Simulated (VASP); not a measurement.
# In in VASP: single point with PBE

Aim: the single point of In with PBE.

Everything below comes from runs of VASP 6.6.1. Logs are shortened: lines on timing, memory, paths and dates and some standing lists are left out, and cuts for length are marked.

### Step 1. The cell of the first run

The cell holds a sublattice, 1 atom: a = 4.460 Å, b = 4.460 Å, c = 11.001 Å, α = 90.00°, β = 90.00°, γ = 120.00°.

### Step 2. Single point, PBE

Contents of INCAR:

```
  PREC = Accurate
  ENCUT = 400
  EDIFF = 1E-6
  ISMEAR = 0
  SIGMA = 0.1
  LREAL = False
  LASPH = True
  NELM = 120
  ALGO = Normal
  ISIF = 2
  LWAVE = False
  LCHARG = False
  GGA = PE
  NBANDS = 12
  GGA_COMPAT = False
```

Contents of KPOINTS:

```
Automatic mesh
0
Gamma
  9 9 4
```

Contents of POSCAR:

```
In
1.0
    4.4597048946      0.0000000000      0.0000000000
   -2.2298524473      3.8622177321      0.0000000000
    0.0000000000      0.0000000000     11.0014841700
In
1
Direct
    0.0000000000      0.0000000000      0.0000000000
```

Potentials or basis: VASP PAW PBE potentials, release 64 (In_d).

Command:

```sh
> cat potpaw_PBE.64/In_d/POTCAR > POTCAR
> mpirun -np 1 vasp_std > vasp.out
```

OUTCAR:

```text
PREC = Accurate
   ENCUT = 400
   EDIFF = 1E-6
   ISMEAR = 0
   LREAL = False
   LASPH = True
   NELM = 120
   ISIF = 2
   GGA = PE

 ion  position               nearest neighbor table
   1  0.000  0.000  0.000-

  LATTYP: Found a hexagonal cell.
 ALAT       =     4.4597048946
 C/A-ratio  =     2.4668637118

  Lattice vectors:

 A1 = (   4.4597048946,   0.0000000000,   0.0000000000)
 A2 = (  -2.2298524473,   3.8622177321,   0.0000000000)
 A3 = (   0.0000000000,   0.0000000000,  11.0014841700)

Analysis of symmetry for initial positions (statically):
=====================================================================
 Subroutine PRICEL returns:
 Original cell was already a primitive cell.

 Routine SETGRP: Setting up the symmetry group for a
 hexagonal supercell.

 Subroutine GETGRP returns: Found 24 space group operations
 (whereof 24 operations were pure point group operations)
 out of a pool of 24 trial point group operations.

The static configuration has the point symmetry D_6h.

Analysis of symmetry for dynamics (positions and initial velocities):
=====================================================================
 Subroutine PRICEL returns:
 Original cell was already a primitive cell.

 Routine SETGRP: Setting up the symmetry group for a
 hexagonal supercell.

 Subroutine GETGRP returns: Found 24 space group operations
 (whereof 24 operations were pure point group operations)
 out of a pool of 24 trial point group operations.

The dynamic configuration has the point symmetry D_6h.

 Subroutine INISYM returns: Found 24 space group operations
 (whereof 24 operations are pure point group operations),
 and found     1 'primitive' translations

----------------------------------------------------------------------------------------

                                     Primitive cell

  volume of cell :     189.4934

  direct lattice vectors                    reciprocal lattice vectors
     4.459704895  0.000000000  0.000000000     0.224230083  0.129459299  0.000000000
    -2.229852447  3.862217732  0.000000000     0.000000000  0.258918598  0.000000000
     0.000000000  0.000000000 11.001484170     0.000000000  0.000000000  0.090896827

  length of vectors
     4.459704895  4.459704895 11.001484170     0.258918598  0.258918598  0.090896827

  position of ions in fractional coordinates (direct lattice)
     0.000000000  0.000000000  0.000000000

  ion indices of the primitive-cell ions
[... 75 lines left out ...]
   LREAL  =      F    real-space projection
   EDIFFG = 0.1E-04   stopping-criterion for IOM
   NSW    =      0    number of steps for IOM
   IBRION =     -1    ionic relax: 0-MD 1-quasi-New 2-CG
   NFREE  =      0    steps in history (QN), initial steepest desc. (CG)
   ISIF   =      2    stress and relaxation
   ISYM   =      2    0-nonsym 1-usesym 2-fastsym
   POTIM  = 0.5000    time-step for ionic-motion
   TEBEG  =    0.0;   TEEND  =   0.0 temperature during run
   PSTRESS=    0.0 pullay stress
   NELECT =      13.0000    total number of electrons
   NUPDOWN=      -1.0000    fix difference up-down
   EMIN   =  10.00;   EMAX   =-10.00  energy-range for DOS
   EFERMI =   0.00;   METHOD = LEGACY
   ISMEAR =     0;   SIGMA  =   0.10  broadening in eV -4-tet -1-fermi 0-gaus
   EFERMI_NEDOS =   21; number of points for ismear=-14 and -15
   IALGO  =     38    algorithm
   IMIX   =      4    mixing-type and parameters
     AMIX     =   0.40;   BMIX     =  1.00
     AMIX_MAG =   1.60;   BMIX_MAG =  1.00
  volume/ion in A,a.u.               =     189.49      1278.76
  Fermi-wavevector in a.u.,A,eV,Ry     =   0.670180  1.266456  6.110931  0.449141
  Thomas-Fermi vector in A             =   1.745619
   LORBIT       =      0    0 simple, 1 ext, 2 COOP (PROOUT), +10 PAW based schemes
   GGA     = PE    functional components
   LHFCALC =     F    Hartree Fock is set to
   AEXX    =    0.0000 exact exchange contribution
   IVDW    =     0    specifies the selected vdW correction
   LEPSILON=     F    determine dielectric tensor
   LRPA    =     F    only Hartree local field effects (RPA)
 non-spin polarized calculation
 Gauss-broadening in eV      SIGMA  =   0.10
  energy-cutoff  :      400.00
  volume of cell :      189.49
 maximum number of plane-waves:      3470
 NGX is ok and might be reduce to    30
   NGX = 15   NGY = 15   NGZ = 35

 number of electron      12.9999991 magnetization

 Free energy of the ion-electron system (eV)
  ---------------------------------------------------
  ext. energy  EPLUGINS =         0.00000000
  ---------------------------------------------------
  free energy    TOTEN  =        -1.25469887 eV

  energy without entropy =       -1.24897488  energy(sigma->0) =       -1.25183688

 E-fermi :  -1.5083     XC(G=0):  -3.0918

 val. band max:       -1.5163934291   @ k =   0.1111   0.0000   0.2500
 cond. band min:      -1.5062220421   @ k =   0.1111   0.0000   0.0000
 fundamental gap:      0.0101713870
 Fermi energy:        -1.5083193147

 k-point     1 :       0.0000    0.0000    0.0000
  band No.  band energies     occupation
      1     -16.7925      2.00000
      2     -16.7471      2.00000
      3     -16.7471      2.00000
      4     -16.6519      2.00000
      5     -16.6519      2.00000
      6      -7.0828      2.00000
      7      -1.6139      1.86453
      8       0.8271      0.00000
      9       2.1508      0.00000
     10       2.1508      0.00000
     11       3.0016      0.00000
     12       3.5642      0.00000
[... 331 lines left out ...]
 k-point    24 :       0.3333    0.3333    0.2500
  band No.  band energies     occupation
      1     -16.7810      2.00000
      2     -16.7529      2.00000
      3     -16.7529      2.00000
      4     -16.6416      2.00000
      5     -16.6416      2.00000
      6      -5.8024      2.00000
      7      -1.3733      0.05619
      8      -1.3733      0.05619
      9       0.0065      0.00000
     10       3.2629      0.00000
     11       3.2629      0.00000
     12       4.1897      0.00000

 [... further k-points ...]
[... 5 lines left out ...]
  --------------------------------------------------------------------------------------
  -------------------------------------------------------------------------------------
  Total       -1.5824046     -1.5824046     -0.0179149      0.0000000      0.0000000     -0.0000000
  in kB      -13.3793180    -13.3793180     -0.1514712      0.0000000      0.0000000     -0.0000000
  external PRESSURE =      -8.9700357 kB  Pullay stress =       0.0000000 kB

 VOLUME and BASIS-vectors are now :
 -----------------------------------------------------------------------------
  energy-cutoff  :      400.00
  volume of cell :      189.49
      direct lattice vectors                 reciprocal lattice vectors
     4.459704895  0.000000000  0.000000000     0.224230083  0.129459299  0.000000000
    -2.229852447  3.862217732  0.000000000     0.000000000  0.258918598  0.000000000
     0.000000000  0.000000000 11.001484170     0.000000000  0.000000000  0.090896827

 POSITION                                       TOTAL-FORCE (eV/Angst)
 -----------------------------------------------------------------------------------
      0.00000      0.00000      0.00000        -0.000000      0.000000      0.000000
 -----------------------------------------------------------------------------------
    total drift:                                0.000000      0.000000      0.000000

  FREE ENERGIE OF THE ION-ELECTRON SYSTEM (eV)
  ---------------------------------------------------
  free  energy   TOTEN  =        -1.2546988701 eV

  energy  without entropy=       -1.2489748849  energy(sigma->0) =       -1.25183688
```

OSZICAR:

```text
N       E                     dE             d eps       ncg     rms          rms(c)
DAV:   1     0.724188178570E+02    0.72419E+02   -0.41723E+03   872   0.588E+02
DAV:   2     0.300874232347E+01   -0.69410E+02   -0.68711E+02   952   0.207E+02
DAV:   3    -0.115571991919E+01   -0.41645E+01   -0.41549E+01  1028   0.642E+01
DAV:   4    -0.127232176240E+01   -0.11660E+00   -0.11659E+00  1084   0.141E+01
DAV:   5    -0.127683124777E+01   -0.45095E-02   -0.45094E-02  1248   0.193E+00    0.649E-01
DAV:   6    -0.126382433008E+01    0.13007E-01   -0.76666E-03  1000   0.106E+00    0.400E-01
DAV:   7    -0.125397248733E+01    0.98518E-02   -0.17242E-02   936   0.108E+00    0.118E-01
DAV:   8    -0.125330460800E+01    0.66788E-03   -0.30623E-03   948   0.581E-01    0.758E-02
DAV:   9    -0.125318499238E+01    0.11962E-03   -0.19504E-04   996   0.137E-01    0.485E-02
DAV:  10    -0.125328427603E+01   -0.99284E-04   -0.40196E-04   888   0.164E-01    0.326E-02
DAV:  11    -0.125392717156E+01   -0.64290E-03   -0.78372E-05   872   0.603E-02    0.133E-02
DAV:  12    -0.125460796110E+01   -0.68079E-03   -0.11712E-04   908   0.501E-02    0.807E-03
DAV:  13    -0.125468272035E+01   -0.74759E-04   -0.63764E-06   944   0.115E-02    0.385E-03
DAV:  14    -0.125469703465E+01   -0.14314E-04   -0.27658E-06   948   0.556E-03    0.197E-03
DAV:  15    -0.125469885146E+01   -0.18168E-05   -0.38378E-07   872   0.235E-03    0.770E-04
DAV:  16    -0.125469887012E+01   -0.18657E-07   -0.25885E-08   740   0.172E-03
   1 F= -.12546989E+01 E0= -.12518369E+01  d E =-.572399E-02
```

stdout:

```text
POSCAR found type information on POSCAR In
 POSCAR found :  1 types and       1 ions
 scaLAPACK will be used
 LDA part: xc-table for (Slater+PW92), standard interpolation
 POSCAR, INCAR and KPOINTS ok, starting setup
 FFT: planning ... GRIDC
 FFT: planning ... GRID_SOFT
 FFT: planning ... GRID
 WAVECAR not read
 entering main loop
```

Wall time 83 s (1 thread of Intel Xeon 8259CL, shared host); peak memory 0.25 GiB.

What came out:

```
Free energy : -1.2547 eV
Pressure    : -0.9 GPa
```

Stress tensor (GPa, compression positive):
```
-1.34  0.00  0.00
 0.00 -1.34  0.00
 0.00  0.00 -0.02
```

Caveat: spin-orbit coupling is left out, which moves the levels of the heavy elements.
